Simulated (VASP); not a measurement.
# W2SeS3 (an interface model) in VASP: single point with PBEsol+D3(BJ)

Aim: the single point of W2SeS3 (an interface model) with PBEsol+D3(BJ).

All numbers are computed with VASP 6.6.1; they aren't measurements. Logs are shortened: lines on timing, memory, paths and dates and some standing lists are left out, and cuts for length are marked.

### Step 1. The cell of the first run

The cell holds layers of an interface, 6 atoms: a = 3.153 Å, b = 3.153 Å, c = 24.540 Å, α = 90.00°, β = 90.00°, γ = 120.00°.

### Step 2. Single point, PBEsol+D3(BJ)

Contents of INCAR:

```
SYSTEM = W2SeS3
PREC = Accurate
ENCUT = 400
EDIFF = 1E-6
ISMEAR = 0
SIGMA = 0.04
LREAL = .False.
LASPH = .True.
NELM = 120
ALGO = Normal
ISIF = 2
LWAVE = .False.
LCHARG = .False.
LDIPOL = .True.
IDIPOL = 3
DIPOL = 0.5 0.5 0.500
GGA = PS
IVDW = 12
NBANDS = 35
GGA_COMPAT = .False.
NELMDL = -8
```

Contents of KPOINTS:

```
Automatic mesh
0
Gamma
  12 12 1
  0 0 0
```

Contents of POSCAR:

```
W2SeS3
1.0
    3.1525916667      0.0000000000      0.0000000000
   -1.5762958334      2.7302244712      0.0000000000
    0.0000000000      0.0000000000     24.5400000000
S W Se
3 2 1
Direct
    0.6666666667      0.3333333333      0.3114505002
    0.6666666667      0.3333333333      0.4385720462
    0.0000000000      0.0000000000      0.6901824866
    0.3333333333      0.6666666667      0.3751030251
    0.3333333333      0.6666666667      0.6269725894
    0.0000000000      0.0000000000      0.5569043565
```

Potentials or basis: VASP PAW PBE potentials, release 64 (S, W_sv, Se).

Started as:

```sh
$ cat potpaw_PBE.64/S/POTCAR potpaw_PBE.64/W_sv/POTCAR potpaw_PBE.64/Se/POTCAR > POTCAR
$ mpirun -np 1 vasp_std > vasp.out
```

OUTCAR:

```text
SYSTEM = W2SeS3
   PREC = Accurate
   ENCUT = 400
   EDIFF = 1E-6
   ISMEAR = 0
   LREAL = .False.
   LASPH = .True.
   NELM = 120
   ISIF = 2
   GGA = PS
   IVDW = 12
   NELMDL = -8
 IVDW          = 12

 ion  position               nearest neighbor table
   1  0.667  0.333  0.311-   4 2.40   4 2.40   4 2.40
   2  0.667  0.333  0.439-   4 2.40   4 2.40   4 2.40
   3  0.000  0.000  0.690-   5 2.39   5 2.39   5 2.39
   4  0.333  0.667  0.375-   2 2.40   2 2.40   2 2.40   1 2.40   1 2.40   1 2.40
   5  0.333  0.667  0.627-   3 2.39   3 2.39   3 2.39   6 2.50   6 2.50   6 2.50
   6  0.000  0.000  0.557-   5 2.50   5 2.50   5 2.50

  LATTYP: Found a hexagonal cell.
 ALAT       =     3.1525916667
 C/A-ratio  =     7.7840718350

  Lattice vectors:

 A1 = (   3.1525916667,   0.0000000000,   0.0000000000)
 A2 = (  -1.5762958334,   2.7302244712,   0.0000000000)
 A3 = (   0.0000000000,   0.0000000000,  24.5400000000)

Analysis of symmetry for initial positions (statically):
=====================================================================
 Subroutine PRICEL returns:
 Original cell was already a primitive cell.

 Routine SETGRP: Setting up the symmetry group for a
 hexagonal supercell.

 Subroutine GETGRP returns: Found  6 space group operations
 (whereof  6 operations were pure point group operations)
 out of a pool of 24 trial point group operations.

The static configuration has the point symmetry C_3v.

Analysis of symmetry for dynamics (positions and initial velocities):
=====================================================================
 Subroutine PRICEL returns:
 Original cell was already a primitive cell.

 Routine SETGRP: Setting up the symmetry group for a
 hexagonal supercell.

 Subroutine GETGRP returns: Found  6 space group operations
 (whereof  6 operations were pure point group operations)
 out of a pool of 24 trial point group operations.

The dynamic configuration has the point symmetry C_3v.

 Subroutine INISYM returns: Found  6 space group operations
 (whereof  6 operations are pure point group operations),
 and found     1 'primitive' translations

----------------------------------------------------------------------------------------

                                     Primitive cell

  volume of cell :     211.2227

  direct lattice vectors                    reciprocal lattice vectors
     3.152591667  0.000000000  0.000000000     0.317199341  0.183135125  0.000000000
    -1.576295833  2.730224471  0.000000000     0.000000000  0.366270250  0.000000000
     0.000000000  0.000000000 24.540000000     0.000000000  0.000000000  0.040749796

  length of vectors
     3.152591667  3.152591667 24.540000000     0.366270250  0.366270250  0.040749796

  position of ions in fractional coordinates (direct lattice)
     0.666666667  0.333333333  0.311450500
     0.666666667  0.333333333  0.438572046
     0.000000000  0.000000000  0.690182487
     0.333333333  0.666666667  0.375103025
     0.333333333  0.666666667  0.626972589
     0.000000000  0.000000000  0.556904356

  ion indices of the primitive-cell ions
   primitive index   ion index
                 1           1
                 2           2
                 3           3
                 4           4
                 5           5
                 6           6

----------------------------------------------------------------------------------------

 KPOINTS: Automatic mesh

Automatic generation of k-mesh.
 Grid dimensions read from file:
 generate k-points for:   12   12    1

 Generating k-lattice:

  Cartesian coordinates                     Fractional coordinates (reciprocal lattice)
     0.026433278  0.015261260  0.000000000     0.083333333  0.000000000  0.000000000
     0.000000000  0.030522521  0.000000000     0.000000000  0.083333333  0.000000000
     0.000000000  0.000000000  0.040749796     0.000000000  0.000000000  1.000000000

  Length of vectors
     0.030522521  0.030522521  0.040749796

  Shift w.r.t. Gamma in fractional coordinates (k-lattice)
     0.000000000  0.000000000  0.000000000

 Subroutine IBZKPT returns following result:
 ===========================================

 Found     19 irreducible k-points:

 Following reciprocal coordinates:
            Coordinates               Weight
  0.000000  0.000000  0.000000      1.000000
  0.083333  0.000000  0.000000      6.000000
  0.166667  0.000000  0.000000      6.000000
  0.250000  0.000000  0.000000      6.000000
  0.333333  0.000000  0.000000      6.000000
  0.416667  0.000000  0.000000      6.000000
[... 11 lines left out ...]
  0.333333  0.250000  0.000000     12.000000
  0.333333  0.333333  0.000000      2.000000
   k-points           NKPTS =     19   k-points in BZ     NKDIM =     19   number of bands    NBANDS=     35
   number of dos      NEDOS =    301   number of ions     NIONS =      6
   total plane-waves  NPLWV =  92160
   dimension x,y,z NGX =    24 NGY =   24 NGZ =  160
   dimension x,y,z NGXF=    48 NGYF=   48 NGZF=  320
   ions per type =               3   2   1
   NGX,Y,Z   is equivalent  to a cutoff of  12.66, 12.66, 10.84 a.u.
   NGXF,Y,Z  is equivalent  to a cutoff of  25.31, 25.31, 21.68 a.u.
 SYSTEM =  W2SeS3
   PREC   = accura    normal or accurate (medium, high low for compatibility)
   ISTART =      0    job   : 0-new  1-cont  2-samecut
   ICHARG =      2    charge: 1-file 2-atom 10-const
   ISPIN  =      1    spin polarized calculation?
   LNONCOLLINEAR =      F non collinear calculations
   LSORBIT =      F    spin-orbit coupling
   LASPH  =      T    aspherical Exc in radial PAW
   ENCUT  =  400.0 eV  29.40 Ry    5.42 a.u.   5.14  5.14 40.02*2*pi/ulx,y,z
   NELM   =    120;   NELMIN=  2; NELMDL= -8     # of ELM steps
   EDIFF  = 0.1E-05   stopping-criterion for ELM
   LREAL  =      F    real-space projection
   EDIFFG = 0.1E-04   stopping-criterion for IOM
   NSW    =      0    number of steps for IOM
   IBRION =     -1    ionic relax: 0-MD 1-quasi-New 2-CG
   NFREE  =      0    steps in history (QN), initial steepest desc. (CG)
   ISIF   =      2    stress and relaxation
   ISYM   =      2    0-nonsym 1-usesym 2-fastsym
   POTIM  = 0.5000    time-step for ionic-motion
   TEBEG  =    0.0;   TEEND  =   0.0 temperature during run
   PSTRESS=    0.0 pullay stress
   NELECT =      52.0000    total number of electrons
   NUPDOWN=      -1.0000    fix difference up-down
   EMIN   =  10.00;   EMAX   =-10.00  energy-range for DOS
   EFERMI =   0.00;   METHOD = LEGACY
   ISMEAR =     0;   SIGMA  =   0.04  broadening in eV -4-tet -1-fermi 0-gaus
   EFERMI_NEDOS =   21; number of points for ismear=-14 and -15
   IALGO  =     38    algorithm
   IMIX   =      4    mixing-type and parameters
     AMIX     =   0.40;   BMIX     =  1.00
     AMIX_MAG =   1.60;   BMIX_MAG =  1.00
  volume/ion in A,a.u.               =      35.20       237.57
  Fermi-wavevector in a.u.,A,eV,Ry     =   1.026036  1.938926 14.323518  1.052749
  Thomas-Fermi vector in A             =   2.159907
   LORBIT       =      0    0 simple, 1 ext, 2 COOP (PROOUT), +10 PAW based schemes
   GGA     = PS    functional components
   LHFCALC =     F    Hartree Fock is set to
   AEXX    =    0.0000 exact exchange contribution
   IVDW    =    12    specifies the selected vdW correction
   LEPSILON=     F    determine dielectric tensor
   LRPA    =     F    only Hartree local field effects (RPA)
 non-spin polarized calculation
 Gauss-broadening in eV      SIGMA  =   0.04
  energy-cutoff  :      400.00
  volume of cell :      211.22
 maximum number of plane-waves:      3862
 NGX is ok and might be reduce to    24
   NGX = 11   NGY = 11   NGZ = 81

 number of electron      51.9999994 magnetization

 dipolmoment           0.000000      0.000000      0.027253 electrons x Angstroem

 Free energy of the ion-electron system (eV)
  ---------------------------------------------------
  ext. energy  EPLUGINS =         0.00000000
  ---------------------------------------------------
  free energy    TOTEN  =       -49.39267893 eV

  energy without entropy =      -49.39267893  energy(sigma->0) =      -49.39267893

 E-fermi :   1.3375     XC(G=0):  -6.0439

 val. band max:        0.9683019814   @ k =   0.0000   0.0000   0.0000
 cond. band min:       2.2347017653   @ k =   0.3333   0.3333   0.0000
 fundamental gap:      1.2663997840
 Fermi energy:         1.3374760753

 k-point     1 :       0.0000    0.0000    0.0000
  band No.  band energies     occupation
      1     -73.5576      2.00000
      2     -72.9111      2.00000
      3     -37.8360      2.00000
      4     -37.6467      2.00000
      5     -37.6467      2.00000
      6     -37.2321      2.00000
[... 27 lines left out ...]
     34       4.3644      0.00000
     35       5.5623      0.00000

 k-point     2 :       0.0833    0.0000    0.0000
  band No.  band energies     occupation
      1     -73.5563      2.00000
      2     -72.9098      2.00000
      3     -37.8314      2.00000
      4     -37.6723      2.00000
      5     -37.6526      2.00000
      6     -37.2274      2.00000
[... 27 lines left out ...]
     34       4.3941      0.00000
     35       5.8385      0.00000

 k-point     3 :       0.1667    0.0000    0.0000
  band No.  band energies     occupation
      1     -73.5527      2.00000
      2     -72.9062      2.00000
      3     -37.8186      2.00000
      4     -37.7419      2.00000
      5     -37.6688      2.00000
      6     -37.2144      2.00000
[... 27 lines left out ...]
     34       4.8142      0.00000
     35       6.2930      0.00000

 k-point     4 :       0.2500    0.0000    0.0000
  band No.  band energies     occupation
      1     -73.5479      2.00000
      2     -72.9014      2.00000
      3     -37.8357      2.00000
      4     -37.8012      2.00000
      5     -37.6908      2.00000
      6     -37.1967      2.00000
[... 27 lines left out ...]
     34       5.2626      0.00000
     35       6.8745      0.00000

 k-point     5 :       0.3333    0.0000    0.0000
  band No.  band energies     occupation
      1     -73.5430      2.00000
      2     -72.8965      2.00000
      3     -37.9280      2.00000
      4     -37.7837      2.00000
      5     -37.7127      2.00000
      6     -37.2718      2.00000
[... 448 lines left out ...]
 k-point    17 :       0.2500    0.2500    0.0000
  band No.  band energies     occupation
      1     -73.5382      2.00000
      2     -72.8917      2.00000
      3     -37.9505      2.00000
      4     -37.8055      2.00000
      5     -37.7662      2.00000
      6     -37.2940      2.00000
[... 27 lines left out ...]
     34       5.9834      0.00000
     35       7.1876      0.00000

 k-point    18 :       0.3333    0.2500    0.0000
  band No.  band energies     occupation
      1     -73.5364      2.00000
      2     -72.8899      2.00000
      3     -37.9550      2.00000
      4     -37.8429      2.00000
      5     -37.7598      2.00000
      6     -37.2982      2.00000
[... 27 lines left out ...]
     34       6.0970      0.00000
     35       6.6971      0.00000

 k-point    19 :       0.3333    0.3333    0.0000
  band No.  band energies     occupation
      1     -73.5357      2.00000
      2     -72.8892      2.00000
      3     -37.9256      2.00000
      4     -37.8879      2.00000
      5     -37.7575      2.00000
      6     -37.2683      2.00000
[... 27 lines left out ...]
     34       6.2054      0.00000
     35       6.5742      0.00000

------------------------ aborting loop because EDIFF is reached ----------------------------------------

 vacuum level on the upper side and lower side of the slab       (xc-potential included)         0.125        -0.441

 Edisp (eV)   -2.04433

 E8    (eV) :    -1.3679

  FORCE on cell =-STRESS in cart. coord.  units (eV):
  Direction    XX          YY          ZZ          XY          YZ          ZX
  --------------------------------------------------------------------------------------
  -------------------------------------------------------------------------------------
  Total       0.09446     0.09446     0.16126    -0.00000     0.00000     0.00000
  in kB       0.71653     0.71653     1.22320    -0.00000     0.00000     0.00000
  external pressure =        0.89 kB  Pullay stress =        0.00 kB

 VOLUME and BASIS-vectors are now :
 -----------------------------------------------------------------------------
  energy-cutoff  :      400.00
  volume of cell :      211.22
      direct lattice vectors                 reciprocal lattice vectors
     3.152591667  0.000000000  0.000000000     0.317199341  0.183135125  0.000000000
    -1.576295833  2.730224471  0.000000000     0.000000000  0.366270250  0.000000000
     0.000000000  0.000000000 24.540000000     0.000000000  0.000000000  0.040749796

 POSITION                                       TOTAL-FORCE (eV/Angst)
 -----------------------------------------------------------------------------------
      1.57630      0.91007      7.64300         0.000000      0.000000     -0.019025
      1.57630      0.91007     10.76256         0.000000     -0.000000      0.013279
      0.00000      0.00000     16.93708        -0.000000      0.000000      0.025261
     -0.00000      1.82015      9.20503        -0.000000      0.000000      0.000201
     -0.00000      1.82015     15.38591        -0.000000      0.000000      0.046101
      0.00000      0.00000     13.66643         0.000000     -0.000000     -0.065817
 -----------------------------------------------------------------------------------
    total drift:                               -0.000000     -0.000000      0.000054

  FREE ENERGIE OF THE ION-ELECTRON SYSTEM (eV)
  ---------------------------------------------------
  free  energy   TOTEN  =       -51.4370119351 eV

  energy  without entropy=      -51.4370119351  energy(sigma->0) =      -51.43701194

 vacuum level on the upper side and lower side of the slab         6.546         5.964
```

Wall time 3 min (1 thread of Intel Xeon 8481C, shared host); peak memory 0.35 GiB.

What came out:

- Free energy: -51.4370 eV
- Largest force: 0.066 eV/Å
- Band gap on the k mesh: 1.27 eV (least direct gap 1.31 eV)
- Dispersion energy per atom: -0.341 eV

Forces in eV/Å, atoms in the order of the input:
```
S    0.000  0.000 -0.019
S    0.000  0.000  0.013
S    0.000  0.000  0.025
W    0.000  0.000  0.000
W    0.000  0.000  0.046
Se   0.000  0.000 -0.066
```

Levels at points of the mesh, in eV from the valence-band top:
```
           k point  band 23  band 24  band 25  band 26  band 27  band 28  band 29  band 30
(0.00, 0.00, 0.00)    -1.15    -1.15    -0.69     0.00     2.32     2.32     2.52     2.52
(0.50, 0.00, 0.00)    -1.87    -1.54    -1.03    -0.86     2.35     2.65     2.93     2.98
```

Caveat: the PAW data sets were made with another functional, which shifts forces and pressure a little; spin-orbit coupling is left out, which moves the levels of the heavy elements.
